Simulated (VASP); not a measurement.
# MnS: single point with LDA+U

MnS:

```
Mn S
1.0
     0.00000    2.61225    2.61225
     5.22450    2.61225    2.61225
     5.22450    5.22450    0.00000
Mn S
2 2
Direct
  0.00000 0.00000 0.00000
  0.00000 0.00000 0.50000
  0.50000 0.50000 0.00000
  0.50000 0.50000 0.50000
```

```yaml
Program: VASP 6.6.1
Task: single point
Functional: LDA
Potentials_or_basis: VASP PAW LDA potentials, release 64 (Mn_pv, S)
Cutoff: 500 eV
k_mesh: 6 × 6 × 6
Occupations: gaussian, width 0.05 eV
Spin: collinear spin, antiferromagnetic start
Starting_moments: "[4.27, -4.27, -0.06, 0.06] μB"
Hubbard_terms: Mn d U = 1.0 eV
```

```json
{
  "Pressure": "-8.6 GPa",
  "Band gap on the k mesh": "zero (filled and empty bands overlap)",
  "Net moment": "0.00 μB per cell",
  "Site moments": "Mn +4.31, -4.31; S -0.05, +0.05 μB",
  "Valence electrons inside the program's atomic spheres": "Mn 11.32; S 3.72"
}
```

Levels at points of the mesh, in eV from the Fermi level:
Spin up:
| k point | band 17 | band 18 | band 19 | band 20 | band 21 | band 22 |
| --- | --- | --- | --- | --- | --- | --- |
| (0.00, 0.00, 0.00) | -1.79 | -1.78 | -1.78 | -0.35 | 0.53 | 0.79 |
| (0.50, 0.00, 0.00) | -2.62 | -0.26 | 0.04 | 1.26 | 1.39 | 1.53 |
| (0.50, 0.50, 0.00) | -3.31 | -3.18 | -2.93 | 0.27 | 0.27 | 0.56 |
| (0.00, 0.00, 0.50) | -2.67 | -2.31 | -0.01 | 0.91 | 1.00 | 1.27 |
| (0.50, 0.00, 0.50) | -2.97 | -2.89 | -2.38 | 0.90 | 0.90 | 1.05 |
| (0.00, 0.50, 0.50) | -2.01 | -2.01 | -1.93 | -0.38 | 0.53 | 1.29 |
Spin down:
```
           k point  band 15  band 16  band 17  band 18  band 19  band 20  band 21  band 22  band 23  band 24
(0.00, 0.00, 0.00)    -3.37    -3.30    -1.79    -1.78    -1.78    -0.35     0.53     0.79     0.84     0.84
(0.50, 0.00, 0.00)    -3.18    -2.74    -2.62    -0.26     0.04     1.26     1.39     1.53     2.78     2.92
(0.50, 0.50, 0.00)    -3.35    -3.34    -3.31    -3.18    -2.93     0.27     0.27     0.56     0.97     1.46
(0.00, 0.00, 0.50)    -3.33    -3.29    -2.67    -2.31    -0.01     0.91     1.00     1.27     1.29     2.99
(0.50, 0.00, 0.50)    -3.18    -2.97    -2.97    -2.89    -2.38     0.90     0.90     1.05     1.43     1.46
(0.00, 0.50, 0.50)    -2.93    -2.93    -2.01    -2.01    -1.93    -0.38     0.53     1.29     1.29     1.38
```

Eigenvalues of the final occupation matrices:
```csv
site,spin,trace,eigenvalues
site 1 d,1,4.60,0.91 0.91 0.92 0.93 0.93
site 1 d,2,0.35,0.04 0.04 0.05 0.11 0.12
site 2 d,1,0.35,0.04 0.04 0.05 0.11 0.12
site 2 d,2,4.60,0.91 0.91 0.92 0.93 0.93
```

It took 7.1 min on 1 thread of Intel Xeon 8259CL, with other jobs on the host, peak memory 0.29 GiB.

Caveat: the cell stands under tension; the antiferromagnetic order is the one typed at the start, and another may lie lower. The state reached can hang on the start; a lower one may exist.
